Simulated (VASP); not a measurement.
# ZnSnN2 (P1) in VASP: single point with r2SCAN

Aim: the single point of ZnSnN2 with r2SCAN.

Everything below comes from runs of VASP 6.6.1. Logs are shortened: lines on timing, memory, paths and dates and some standing lists are left out, and cuts for length are marked.

## 1. The cell of the first run

The typed cell holds 32 atoms: a = 6.413 Å, b = 6.413 Å, c = 8.628 Å, α = 90.00°, β = 90.00°, γ = 90.00°.

## 2. Single point, r2SCAN

POSCAR

```
ZnSnN2
1.0
    6.4131212297      0.0000000000      0.0000000000
    0.0000000000      6.4131212297      0.0000000000
    0.0000000000      0.0000000000      8.6284541642
Zn N Sn
8 16 8
Direct
   -0.0093422528     -0.0133080285      0.0046040692
   -0.0015446457      0.0046425132      0.5015969162
   -0.0036228849      0.5034696654      0.0001670056
    0.0039398912      0.4991750328      0.4964392136
    0.5036254398      0.0026331952     -0.0027398882
    0.5024907349      0.0021568281      0.4966704254
    0.5028688660      0.4982350848     -0.0009052606
    0.5076640349      0.5061550973      0.5035568269
    0.0030280107     -0.0054723743      0.2562885492
    0.2439975706      0.2540698892      0.0014234299
    0.0048826459     -0.0064333728      0.7454307432
    0.2404579525      0.2498011409      0.5133128039
   -0.0051510020      0.4836662039      0.2536820569
    0.2416762360      0.7458415066      0.0017627723
   -0.0056710295      0.4988524130      0.7424936006
    0.2638379877      0.7243764516      0.5004972986
    0.4853890779     -0.0170283698      0.2495256924
    0.7508290936      0.2421894027     -0.0013389420
    0.5214270681      0.0048591004      0.7497561993
    0.7579513666      0.2625532778      0.5053267847
    0.5040506618      0.5013898669      0.2496509756
    0.7427369341      0.7452301038      0.0100086294
    0.4989034022      0.5038254984      0.7414308378
    0.7516304195      0.7520904139      0.4994194694
    0.2509590794      0.2497644973      0.2467003891
    0.2508956158      0.2477852738      0.7467739733
    0.2497372095      0.7612876515      0.2523115912
    0.2468874271      0.7463554529      0.7492630635
    0.7482634162      0.2498685028      0.2509968714
    0.7554374581      0.2506104192      0.7477455263
    0.7480237513      0.7504105766      0.2482817848
    0.7461061203      0.7532954434      0.7516920038
```

INCAR.step1

```
SYSTEM = ZnSnN2
ALGO = Normal ; EDIFF = 1E-4
ENCUT = 520 ; GGA = PE
ISMEAR = -1 ; LASPH = .TRUE.
LCHARG = .FALSE. ; LREAL = Auto
LUSENCCL = .FALSE. ; LWAVE = .TRUE.
NBANDS = 166 ; NELM = 60
PREC = Accurate ; SIGMA = 0.069
```

INCAR.step2

```
SYSTEM = ZnSnN2
ALGO = Normal ; EDIFF = 1E-6
ENCUT = 520 ; ISIF = 2
ISMEAR = -1 ; ISTART = 1
LASPH = .TRUE. ; LCHARG = .TRUE.
LELF = .TRUE. ; LMIXTAU = .TRUE.
LREAL = Auto ; LUSENCCL = .FALSE.
LVHAR = .TRUE. ; LWAVE = .FALSE.
METAGGA = R2SCAN ; NBANDS = 166
NELM = 60 ; PREC = Accurate
SIGMA = 0.069
```

KPOINTS

```
k-points
0
G
  2 2 2
  0 0 0
```

Potentials or basis: VASP PAW PBE potentials, release 64 (Zn, N, Sn_d).

Run with:

```bash
$ cat potpaw_PBE.64/Zn/POTCAR potpaw_PBE.64/N/POTCAR potpaw_PBE.64/Sn_d/POTCAR > POTCAR
$ cp INCAR.step1 INCAR
$ mpirun -np 1 vasp_std > vasp.out
$ cp INCAR.step2 INCAR
$ mpirun -np 1 vasp_std > vasp.out
```

OUTCAR:

```text
SYSTEM = ZnSnN2
   EDIFF = 1E-6
   ENCUT = 520
   ISIF = 2
   ISMEAR = -1
   ISTART = 1
   LASPH = .TRUE.
   LREAL = Auto
   METAGGA = R2SCAN
   NELM = 60
   PREC = Accurate

 ion  position               nearest neighbor table
   1  0.991  0.987  0.005-   9 2.17  22 2.22  14 2.23  11 2.24  18 2.25  10 2.36  31 3.02  27 3.07
                            32 3.08  29 3.13  28 3.15  25 3.16  30 3.17  26 3.25
   2  0.998  0.005  0.502-  11 2.11   9 2.12  12 2.21  20 2.26  24 2.26  30 3.07  26 3.09  27 3.11
                            29 3.12  28 3.14  32 3.14  25 3.15  31 3.16
   3  0.996  0.503  0.000-  13 2.19  14 2.21  15 2.22  22 2.25  10 2.25  18 2.30  31 3.10  28 3.11
                            32 3.12  30 3.12  25 3.14  29 3.14  27 3.18  26 3.18
   4  0.004  0.499  0.496-  13 2.10  15 2.12  20 2.19  16 2.21  12 2.21  24 2.29  28 3.11  25 3.12
                            29 3.12  27 3.12  26 3.13  30 3.13  31 3.14  32 3.20
   5  0.504  0.003  0.997-  19 2.14  17 2.18  18 2.21  22 2.26  10 2.32  14 2.35  32 3.08  31 3.12
                            29 3.13  25 3.13  26 3.13  30 3.13  27 3.14  28 3.16
   6  0.502  0.002  0.497-  17 2.14  19 2.19  24 2.26  12 2.32  20 2.34  16 2.35  27 3.08  29 3.08
                            31 3.11  26 3.12  25 3.13  32 3.14  30 3.14  28 3.18
   7  0.503  0.498  0.999-  21 2.16  22 2.21  23 2.22  10 2.28  18 2.29  14 2.31  32 3.11  31 3.12
                            25 3.12  29 3.12  30 3.14  28 3.14  26 3.15  27 3.20
   8  0.508  0.506  0.504-  23 2.05  16 2.10  21 2.19  24 2.22  20 2.24  12 2.38  32 3.07  30 3.11
                            28 3.11  31 3.11  29 3.14  26 3.14  27 3.18  25 3.21
   9  0.003  0.995  0.256-   2 2.12   1 2.17  27 2.18  31 2.26  25 2.28  29 2.31
  10  0.244  0.254  0.001-  25 2.12  26 2.20   3 2.25   7 2.28   5 2.32   1 2.36
  11  0.005  0.994  0.745-   2 2.11  28 2.22   1 2.24  32 2.27  26 2.27  30 2.30
  12  0.240  0.250  0.513-  26 2.02   4 2.21   2 2.21  25 2.30   6 2.32   8 2.38
  13  0.995  0.484  0.254-   4 2.10  29 2.18   3 2.19  25 2.23  31 2.33  27 2.42
  14  0.242  0.746  0.002-  27 2.16  28 2.18   3 2.21   1 2.23   7 2.31   5 2.35
  15  0.994  0.499  0.742-   4 2.12  30 2.21   3 2.22  28 2.27  32 2.28  26 2.30
  16  0.264  0.724  0.500-   8 2.10  28 2.15  27 2.16   4 2.21   6 2.35
  17  0.485  0.983  0.250-  27 2.08   6 2.14   5 2.18  31 2.25  25 2.28  29 2.40
  18  0.751  0.242  0.999-  30 2.17  29 2.18   5 2.21   1 2.25   7 2.29   3 2.30
  19  0.521  0.005  0.750-   5 2.14  32 2.16  30 2.18   6 2.19  26 2.33  28 2.42
  20  0.758  0.263  0.505-  30 2.09   4 2.19  29 2.20   8 2.24   2 2.26   6 2.34
  21  0.504  0.501  0.250-   7 2.16   8 2.19  31 2.24  29 2.25  25 2.29  27 2.33
  22  0.743  0.745  0.010-  31 2.06   7 2.21   1 2.22  32 2.23   3 2.25   5 2.26
  23  0.499  0.504  0.741-   8 2.05   7 2.22  28 2.24  32 2.25  26 2.29  30 2.31
  24  0.752  0.752  0.499-  31 2.17  32 2.18   8 2.22   6 2.26   2 2.26   4 2.29
  25  0.251  0.250  0.247-  10 2.12  13 2.23  17 2.28   9 2.28  21 2.29  12 2.30   4 3.12   7 3.12
                             5 3.13   6 3.13  27 3.13   3 3.14   2 3.15   1 3.16  29 3.19   8 3.21
  26  0.251  0.248  0.747-  12 2.02  10 2.20  11 2.27  23 2.29  15 2.30  19 2.33   2 3.09   6 3.12
                             5 3.13   4 3.13   8 3.14   7 3.15  30 3.18   3 3.18  28 3.20  28 3.22
  27  0.250  0.761  0.252-  17 2.08  16 2.16  14 2.16   9 2.18  21 2.33  13 2.42   1 3.07   6 3.08
                             2 3.11   4 3.12  25 3.13   5 3.14   3 3.18   8 3.18  31 3.20   7 3.20
  28  0.247  0.746  0.749-  16 2.15  14 2.18  11 2.22  23 2.24  15 2.27  19 2.42   8 3.11   3 3.11
                             4 3.11   2 3.14   7 3.14   1 3.15   5 3.16   6 3.18  26 3.20  32 3.20
  29  0.748  0.250  0.251-  18 2.18  13 2.18  20 2.20  21 2.25   9 2.31  17 2.40   6 3.08   2 3.12
                             4 3.12   7 3.12   5 3.13   1 3.13   8 3.14   3 3.14  25 3.19  31 3.20
  30  0.755  0.251  0.748-  20 2.09  18 2.17  19 2.18  15 2.21  11 2.30  23 2.31   2 3.07   8 3.11
                             3 3.12   5 3.13   4 3.13   7 3.14   6 3.14   1 3.17  26 3.18  32 3.19
  31  0.748  0.750  0.248-  22 2.06  24 2.17  21 2.24  17 2.25   9 2.26  13 2.33   1 3.02   3 3.10
                             6 3.11   8 3.11   7 3.12   5 3.12   4 3.14   2 3.16  27 3.20  29 3.20
  32  0.746  0.753  0.752-  19 2.16  24 2.18  22 2.23  23 2.25  11 2.27  15 2.28   8 3.07   1 3.08
                             5 3.08   7 3.11   3 3.12   6 3.14   2 3.14  30 3.19   4 3.20  28 3.20

  LATTYP: Found a simple tetragonal cell.
 ALAT       =     6.4131212297
 C/A-ratio  =     1.3454375576

  Lattice vectors:

 A1 = (   6.4131212297,   0.0000000000,   0.0000000000)
 A2 = (   0.0000000000,   6.4131212297,   0.0000000000)
 A3 = (   0.0000000000,   0.0000000000,   8.6284541642)

Analysis of symmetry for initial positions (statically):
=====================================================================
 Subroutine PRICEL returns:
 Original cell was already a primitive cell.

 Routine SETGRP: Setting up the symmetry group for a
 simple tetragonal supercell.

 Subroutine GETGRP returns: Found  1 space group operations
 (whereof  1 operations were pure point group operations)
 out of a pool of 16 trial point group operations.

The static configuration has the point symmetry C_1 .

Analysis of symmetry for dynamics (positions and initial velocities):
[... 125 lines left out ...]

 Following reciprocal coordinates:
            Coordinates               Weight
  0.000000  0.000000  0.000000      1.000000
  0.500000  0.000000  0.000000      1.000000
  0.000000  0.500000  0.000000      1.000000
  0.500000  0.500000  0.000000      1.000000
  0.000000  0.000000  0.500000      1.000000
  0.500000  0.000000  0.500000      1.000000
  0.000000  0.500000  0.500000      1.000000
  0.500000  0.500000  0.500000      1.000000
   k-points           NKPTS =      8   k-points in BZ     NKDIM =      8   number of bands    NBANDS=    166
   number of dos      NEDOS =    301   number of ions     NIONS =     32
   total plane-waves  NPLWV = 147456
   dimension x,y,z NGX =    48 NGY =   48 NGZ =   64
   dimension x,y,z NGXF=    96 NGYF=   96 NGZF=  128
   ions per type =               8  16   8
   NGX,Y,Z   is equivalent  to a cutoff of  12.44, 12.44, 12.33 a.u.
   NGXF,Y,Z  is equivalent  to a cutoff of  24.89, 24.89, 24.66 a.u.
 SYSTEM =  ZnSnN2
   PREC   = accura    normal or accurate (medium, high low for compatibility)
   ISTART =      1    job   : 0-new  1-cont  2-samecut
   ICHARG =      0    charge: 1-file 2-atom 10-const
   ISPIN  =      1    spin polarized calculation?
   LNONCOLLINEAR =      F non collinear calculations
   LSORBIT =      F    spin-orbit coupling
   LASPH  =      T    aspherical Exc in radial PAW
   ENCUT  =  520.0 eV  38.22 Ry    6.18 a.u.  11.92 11.92 16.04*2*pi/ulx,y,z
   NELM   =     60;   NELMIN=  2; NELMDL=  0     # of ELM steps
   EDIFF  = 0.1E-05   stopping-criterion for ELM
   LREAL  =      T    real-space projection
   EDIFFG = 0.1E-04   stopping-criterion for IOM
   NSW    =      0    number of steps for IOM
   IBRION =     -1    ionic relax: 0-MD 1-quasi-New 2-CG
   NFREE  =      0    steps in history (QN), initial steepest desc. (CG)
   ISIF   =      2    stress and relaxation
   ISYM   =      2    0-nonsym 1-usesym 2-fastsym
   POTIM  = 0.5000    time-step for ionic-motion
   TEBEG  =    0.0;   TEEND  =   0.0 temperature during run
   PSTRESS=    0.0 pullay stress
   NELECT =     288.0000    total number of electrons
   NUPDOWN=      -1.0000    fix difference up-down
   EMIN   =  10.00;   EMAX   =-10.00  energy-range for DOS
   EFERMI =   0.00;   METHOD = LEGACY
   ISMEAR =    -1;   SIGMA  =   0.07  broadening in eV -4-tet -1-fermi 0-gaus
   EFERMI_NEDOS =   21; number of points for ismear=-14 and -15
   IALGO  =     38    algorithm
   IMIX   =      4    mixing-type and parameters
     AMIX     =   0.40;   BMIX     =  1.00
     AMIX_MAG =   1.60;   BMIX_MAG =  1.00
  volume/ion in A,a.u.               =      11.09        74.84
  Fermi-wavevector in a.u.,A,eV,Ry     =   1.527033  2.885674 31.726461  2.331829
  Thomas-Fermi vector in A             =   2.634985
   LORBIT       =      0    0 simple, 1 ext, 2 COOP (PROOUT), +10 PAW based schemes
   METAGGA = R2SCAN    functional components
   LHFCALC =     F    Hartree Fock is set to
   AEXX    =    0.0000 exact exchange contribution
   IVDW    =     0    specifies the selected vdW correction
   LEPSILON=     F    determine dielectric tensor
   LRPA    =     F    only Hartree local field effects (RPA)
 non-spin polarized calculation
  energy-cutoff  :      520.00
  volume of cell :      354.87
 maximum number of plane-waves:      9600
 NGX is ok and might be reduce to    48
   NGX = 23   NGY = 23   NGZ = 33

 number of electron     287.9999998 magnetization

 Free energy of the ion-electron system (eV)
  ---------------------------------------------------
  ext. energy  EPLUGINS =         0.00000000
  ---------------------------------------------------
  free energy    TOTEN  =      -406.99247990 eV

  energy without entropy =     -406.91581672  energy(sigma->0) =     -406.95414831

 E-fermi :   8.3075     XC(G=0): -13.2755

 val. band max:        8.2936781696   @ k =   0.0000   0.0000   0.0000
 cond. band min:       8.8809215701   @ k =   0.0000   0.0000   0.5000
 fundamental gap:      0.5872434005
 Fermi energy:         8.3074762000

 k-point     1 :       0.0000    0.0000    0.0000
  band No.  band energies     occupation
      1     -15.0083      2.00000
      2     -14.9416      2.00000
      3     -14.8041      2.00000
      4     -14.7429      2.00000
      5     -14.7114      2.00000
      6     -14.7063      2.00000
[... 1261 lines left out ...]
    155      13.8182      0.00000
    156      13.9099      0.00000
 [bands above 156 left out]

------------------------ aborting loop because EDIFF is reached ----------------------------------------

  FORCE on cell =-STRESS in cart. coord.  units (eV):
  Direction    XX          YY          ZZ          XY          YZ          ZX
  --------------------------------------------------------------------------------------
  -------------------------------------------------------------------------------------
  Total        5.5514013      5.2880940      3.7714950      1.2227652     -0.1968096     -0.0769072
  in kB       25.0634764     23.8746959     17.0275522      5.5205426     -0.8885562     -0.3472208
  external PRESSURE =      21.9885749 kB  Pullay stress =       0.0000000 kB

 VOLUME and BASIS-vectors are now :
 -----------------------------------------------------------------------------
  energy-cutoff  :      520.00
  volume of cell :      354.87
      direct lattice vectors                 reciprocal lattice vectors
     6.413121230  0.000000000  0.000000000     0.155930313  0.000000000  0.000000000
     0.000000000  6.413121230  0.000000000     0.000000000  0.155930313  0.000000000
     0.000000000  0.000000000  8.628454164     0.000000000  0.000000000  0.115895615

 POSITION                                       TOTAL-FORCE (eV/Angst)
 -----------------------------------------------------------------------------------
      6.35321      6.32778      0.03973         0.376477      0.415615     -0.413804
      6.40322      0.02977      4.32801        -0.148685     -0.020965     -0.053327
      6.38989      3.22881      0.00144         0.247540     -0.293855      0.067428
      0.02527      3.20127      4.28350        -0.004694      0.124099      0.183647
      3.22981      0.01689      8.60481        -0.219229      0.089201      0.079137
      3.22253      0.01383      4.28550         0.051370     -0.083880      0.481848
[... 24 lines left out ...]
      4.79717      4.81247      2.14229         0.110429     -0.564437      1.301242
      4.78487      4.83098      6.48594         0.415700     -0.435179     -0.304007
 -----------------------------------------------------------------------------------
    total drift:                                0.083807      0.007001      0.030875

  FREE ENERGIE OF THE ION-ELECTRON SYSTEM (eV)
  ---------------------------------------------------
  free  energy   TOTEN  =      -406.9924799015 eV

  energy  without entropy=     -406.9158167167  energy(sigma->0) =     -406.95414831
```

Wall time 3.6 min (1 × NVIDIA H100 80GB with 1 thread of AMD EPYC 7R13 (Zen 3), shared host); peak memory 1.6 GiB.

What came out:

```yaml
Free_energy: -406.9925 eV
Pressure: 2.2 GPa
Largest_force: 2.399 eV/Å
Band_gap_on_the_k_mesh: 0.02 eV
```

Forces on the atoms (eV/Å):
```
Zn   0.376  0.416 -0.414
Zn  -0.149 -0.021 -0.053
Zn   0.248 -0.294  0.067
Zn  -0.005  0.124  0.184
Zn  -0.219  0.089  0.079
Zn   0.051 -0.084  0.482
Zn  -0.263 -0.082  0.076
Zn  -0.029 -0.098 -0.575
N   -0.402  0.224 -0.145
N    0.310 -0.180 -0.722
N   -0.024 -0.029  0.455
N    0.489 -0.840 -2.193
N    0.375  0.604 -0.319
N   -0.044  0.171 -0.327
N    0.069  0.241  0.852
N   -0.338  0.772 -0.108
N    1.109  1.652  0.140
N   -0.081 -0.035  0.274
N   -1.130 -0.286  0.039
N   -0.610 -0.528 -1.129
N   -0.364 -0.754  0.010
N    0.189  0.030 -1.351
N    0.194 -0.054  1.216
N    0.148  0.476 -0.287
Sn  -0.191  0.675  0.519
Sn   0.121  0.093  1.604
Sn  -0.441 -1.808  0.029
Sn  -0.018 -0.046  0.024
Sn   0.183  0.381  0.115
Sn  -0.083  0.192  0.463
Sn   0.110 -0.564  1.301
Sn   0.416 -0.435 -0.304
```

Levels at points of the mesh, in eV from the valence-band top:
```
           k point  band 141  band 142  band 143  band 144  band 145  band 146  band 147  band 148
(0.00, 0.00, 0.00)     -0.32     -0.32     -0.02      0.00      0.02      0.03      2.25      2.35
(0.50, 0.00, 0.00)     -0.75     -0.70     -0.57     -0.56      1.08      1.16      1.28      1.34
(0.00, 0.50, 0.00)     -0.72     -0.70     -0.63     -0.51      1.05      1.19      1.25      1.35
(0.50, 0.50, 0.00)     -0.23     -0.17     -0.12     -0.07      2.16      2.26      2.31      2.44
(0.00, 0.00, 0.50)     -0.21     -0.20     -0.16     -0.11      0.62      0.74      0.85      0.97
(0.50, 0.00, 0.50)     -0.86     -0.68     -0.65     -0.62      1.68      1.73      1.91      1.98
(0.00, 0.50, 0.50)     -0.82     -0.76     -0.70     -0.54      1.60      1.80      1.90      2.01
(0.50, 0.50, 0.50)     -1.16     -1.05     -1.02     -0.97      2.74      2.97      3.03      3.16
```

Caveat: the k points lie up to 0.49 Å⁻¹ apart; the smearing spreads over this small gap; the atoms stand as in a frame of molecular dynamics; semilocal functionals underestimate gaps, and a narrow one can read as zero; the PAW data sets were made with another functional, which shifts forces and pressure a little; spin-orbit coupling is left out, which moves the levels of the heavy elements.

The gap in the log of VASP goes by the Fermi energy; the results here count the filled bands.